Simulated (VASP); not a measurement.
# Au (Fm-3m) in VASP: single point with PBE

Aim: the single point of Au with PBE.

Program: VASP 6.6.1. These are calculated values, not measurements. Logs are shortened: lines on timing, memory, paths and dates and some standing lists are left out, and cuts for length are marked.

### Step 1. The cell of the first run

The structure is cubic, space group Fm-3m (No. 225). The conventional cell has a = 4.157 Å, b = 4.157 Å, c = 4.157 Å, α = 90.00°, β = 90.00°, γ = 90.00°. Au (site symmetry m-3m) has 12 Au at 2.94 Å within 3.9 Å.

### Step 2. Single point, PBE

INCAR

```
SYSTEM = Au
ALGO = Normal
EDIFF = 1E-6
ENCUT = 500
GGA = PE
GGA_COMPAT = .False.
ISIF = 2
ISMEAR = -1
LASPH = .True.
LCHARG = .False.
LREAL = .False.
LWAVE = .False.
NBANDS = 12
NELM = 120
PREC = Accurate
SIGMA = 0.1
```

KPOINTS

```
k-points
0
Gamma
  13 13 13
  0 0 0
```

POSCAR

```
Au
1.0
    0.0000000000      2.0782558447      2.0782558447
    2.0782558447      0.0000000000      2.0782558447
    2.0782558447      2.0782558447      0.0000000000
Au
1
Direct
    0.0000000000      0.0000000000      0.0000000000
```

Potentials or basis: VASP PAW PBE potentials, release 64 (Au).

Launch:

```sh
$ cat potpaw_PBE.64/Au/POTCAR > POTCAR
$ mpirun -np 1 vasp_std > vasp.out
```

OUTCAR:

```text
SYSTEM = Au
   EDIFF = 1E-6
   ENCUT = 500
   GGA = PE
   ISIF = 2
   ISMEAR = -1
   LASPH = .True.
   LREAL = .False.
   NELM = 120
   PREC = Accurate

 ion  position               nearest neighbor table
   1  0.000  0.000  0.000-

  LATTYP: Found a face centered cubic cell.
 ALAT       =     4.1565116894

  Lattice vectors:

 A1 = (   0.0000000000,   2.0782558447,   2.0782558447)
 A2 = (   2.0782558447,   0.0000000000,   2.0782558447)
 A3 = (   2.0782558447,   2.0782558447,   0.0000000000)

Analysis of symmetry for initial positions (statically):
=====================================================================
 Subroutine PRICEL returns:
 Original cell was already a primitive cell.

 Routine SETGRP: Setting up the symmetry group for a
 face centered cubic supercell.

 Subroutine GETGRP returns: Found 48 space group operations
 (whereof 48 operations were pure point group operations)
 out of a pool of 48 trial point group operations.

The static configuration has the point symmetry O_h .

Analysis of symmetry for dynamics (positions and initial velocities):
=====================================================================
 Subroutine PRICEL returns:
 Original cell was already a primitive cell.

 Routine SETGRP: Setting up the symmetry group for a
 face centered cubic supercell.

 Subroutine GETGRP returns: Found 48 space group operations
 (whereof 48 operations were pure point group operations)
 out of a pool of 48 trial point group operations.

The dynamic configuration has the point symmetry O_h .

 Subroutine INISYM returns: Found 48 space group operations
 (whereof 48 operations are pure point group operations),
 and found     1 'primitive' translations

----------------------------------------------------------------------------------------

                                     Primitive cell

  volume of cell :      17.9526

  direct lattice vectors                    reciprocal lattice vectors
     0.000000000  2.078255845  2.078255845    -0.240586356  0.240586356  0.240586356
     2.078255845  0.000000000  2.078255845     0.240586356 -0.240586356  0.240586356
     2.078255845  2.078255845  0.000000000     0.240586356  0.240586356 -0.240586356

  length of vectors
     2.939097602  2.939097602  2.939097602     0.416707792  0.416707792  0.416707792

  position of ions in fractional coordinates (direct lattice)
     0.000000000  0.000000000  0.000000000

  ion indices of the primitive-cell ions
   primitive index   ion index
                 1           1

[... 79 lines left out ...]
   POTIM  = 0.5000    time-step for ionic-motion
   TEBEG  =    0.0;   TEEND  =   0.0 temperature during run
   PSTRESS=    0.0 pullay stress
   NELECT =      11.0000    total number of electrons
   NUPDOWN=      -1.0000    fix difference up-down
   EMIN   =  10.00;   EMAX   =-10.00  energy-range for DOS
   EFERMI =   0.00;   METHOD = LEGACY
   ISMEAR =    -1;   SIGMA  =   0.10  broadening in eV -4-tet -1-fermi 0-gaus
   EFERMI_NEDOS =   21; number of points for ismear=-14 and -15
   IALGO  =     38    algorithm
   IMIX   =      4    mixing-type and parameters
     AMIX     =   0.40;   BMIX     =  1.00
     AMIX_MAG =   1.60;   BMIX_MAG =  1.00
  volume/ion in A,a.u.               =      17.95       121.15
  Fermi-wavevector in a.u.,A,eV,Ry     =   1.390476  2.627618 26.305810  1.933422
  Thomas-Fermi vector in A             =   2.514407
   LORBIT       =      0    0 simple, 1 ext, 2 COOP (PROOUT), +10 PAW based schemes
   GGA     = PE    functional components
   LHFCALC =     F    Hartree Fock is set to
   AEXX    =    0.0000 exact exchange contribution
   IVDW    =     0    specifies the selected vdW correction
   LEPSILON=     F    determine dielectric tensor
   LRPA    =     F    only Hartree local field effects (RPA)
 non-spin polarized calculation
  energy-cutoff  :      500.00
  volume of cell :       17.95
 maximum number of plane-waves:       471
 NGX is ok and might be reduce to    24

 number of electron      11.0000002 magnetization

 Free energy of the ion-electron system (eV)
  ---------------------------------------------------
  ext. energy  EPLUGINS =         0.00000000
  ---------------------------------------------------
  free energy    TOTEN  =        -3.22656547 eV

  energy without entropy =       -3.21667679  energy(sigma->0) =       -3.22162113

 E-fermi :   8.7235     XC(G=0): -12.4075

 val. band max:        8.6864881686   @ k =   0.4615   0.3077   0.0000
 cond. band min:       8.7708793507   @ k =   0.4615   0.3846   0.0000
 fundamental gap:      0.0843911821
 Fermi energy:         8.7235286581

 k-point     1 :       0.0000    0.0000    0.0000
  band No.  band energies     occupation
      1      -0.6877      2.00000
      2       4.2046      2.00000
      3       4.2046      2.00000
      4       4.2046      2.00000
      5       5.5849      2.00000
      6       5.5849      2.00000
      7      23.2106      0.00000
      8      26.9098      0.00000
      9      26.9098      0.00000
     10      26.9098      0.00000
     11      31.6531      0.00000
     12      35.7415      0.00000
[... 331 lines left out ...]
 k-point    24 :       0.4615    0.1538    0.0000
  band No.  band energies     occupation
      1       2.2697      2.00000
      2       3.9288      2.00000
      3       4.6755      2.00000
      4       4.6864      2.00000
      5       6.7126      2.00000
      6       8.3203      1.96514
      7      13.6469      0.00000
      8      22.5926      0.00000
      9      23.5583      0.00000
     10      24.4610      0.00000
     11      33.0643      0.00000
     12      33.7745      0.00000

 [... further k-points ...]

------------------------ aborting loop because EDIFF is reached ----------------------------------------

  FORCE on cell =-STRESS in cart. coord.  units (eV):
  Direction    XX          YY          ZZ          XY          YZ          ZX
  --------------------------------------------------------------------------------------
  -------------------------------------------------------------------------------------
  Total       -0.0241852     -0.0241852     -0.0241852     -0.0000000      0.0000000      0.0000000
  in kB       -2.1584032     -2.1584032     -2.1584032     -0.0000000      0.0000000      0.0000000
  external PRESSURE =      -2.1584032 kB  Pullay stress =       0.0000000 kB

 VOLUME and BASIS-vectors are now :
 -----------------------------------------------------------------------------
  energy-cutoff  :      500.00
  volume of cell :       17.95
      direct lattice vectors                 reciprocal lattice vectors
     0.000000000  2.078255845  2.078255845    -0.240586356  0.240586356  0.240586356
     2.078255845  0.000000000  2.078255845     0.240586356 -0.240586356  0.240586356
     2.078255845  2.078255845  0.000000000     0.240586356  0.240586356 -0.240586356

 POSITION                                       TOTAL-FORCE (eV/Angst)
 -----------------------------------------------------------------------------------
      0.00000      0.00000      0.00000         0.000000     -0.000000     -0.000000
 -----------------------------------------------------------------------------------
    total drift:                               -0.000000      0.000000      0.000000

  FREE ENERGIE OF THE ION-ELECTRON SYSTEM (eV)
  ---------------------------------------------------
  free  energy   TOTEN  =        -3.2265654744 eV

  energy  without entropy=       -3.2166767890  energy(sigma->0) =       -3.22162113
```

It took 12 s on 1 thread of Intel Xeon 8481C, shared host; peak memory 0.15 GiB.

Results:

```
Free energy            : -3.2266 eV
Pressure               : -0.2 GPa
Band gap on the k mesh : zero (an odd number of electrons rules out a gap without spin polarisation)
```

Levels at points of the mesh, in eV from the Fermi level:
| k point | band 3 | band 4 | band 5 | band 6 | band 7 | band 8 | band 9 | band 10 |
| --- | --- | --- | --- | --- | --- | --- | --- | --- |
| (0.00, 0.00, 0.00) | -4.52 | -4.52 | -3.14 | -3.14 | 14.49 | 18.19 | 18.19 | 18.19 |

Caveat: spin-orbit coupling is left out, which moves the levels of the heavy elements.

The gap in the log of VASP goes by the Fermi energy; the results here count the filled bands.